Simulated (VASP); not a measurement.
A run of VASP 6.6.1:

The input INCAR:

```
SYSTEM = Mg3SnO4
PREC = Accurate
ENCUT = 600
EDIFF = 1E-6
ISMEAR = 0
SIGMA = 0.15
LREAL = .FALSE.
LASPH = .TRUE.
NELM = 120
ALGO = Normal
ISIF = 2
LWAVE = .FALSE.
LCHARG = .FALSE.
GGA = PE
NBANDS = 32
GGA_COMPAT = .FALSE.
```

Contents of KPOINTS:

```
regular mesh
0
G
  3 3 2
  0 0 0
```

Contents of POSCAR:

```
Mg3SnO4
1.0
    3.9595054529      0.0000000000      0.0000000000
    0.0000000000      3.9595054529      0.0000000000
    0.0000000000      0.0000000000      6.5106926016
Mg Sn O
3 1 4
Direct
    0.0000000000      0.0000000000      0.5000000000
    0.5000000000      0.5000000000      0.7302203772
    0.5000000000      0.5000000000      0.2697796228
    0.0000000000      0.0000000000      0.0000000000
    0.5000000000      0.0000000000      0.7201998099
    0.0000000000      0.5000000000      0.7201998099
    0.5000000000      0.0000000000      0.2798001901
    0.0000000000      0.5000000000      0.2798001901
```

Potentials or basis: VASP PAW PBE potentials, release 64 (Mg, Sn_d, O).

Run with:

```sh
$ cat potpaw_PBE.64/Mg/POTCAR potpaw_PBE.64/Sn_d/POTCAR potpaw_PBE.64/O/POTCAR > POTCAR
$ mpirun -np 1 vasp_std > vasp.out
```

Hardware: 1 thread of Intel Xeon 8481C (shared host).

Task: How long does it take, and how much memory?

Result: It took 32 s on 1 thread of Intel Xeon 8481C (shared host), peak memory 0.23 GiB. Counts: scf iterations 14, k points 6.
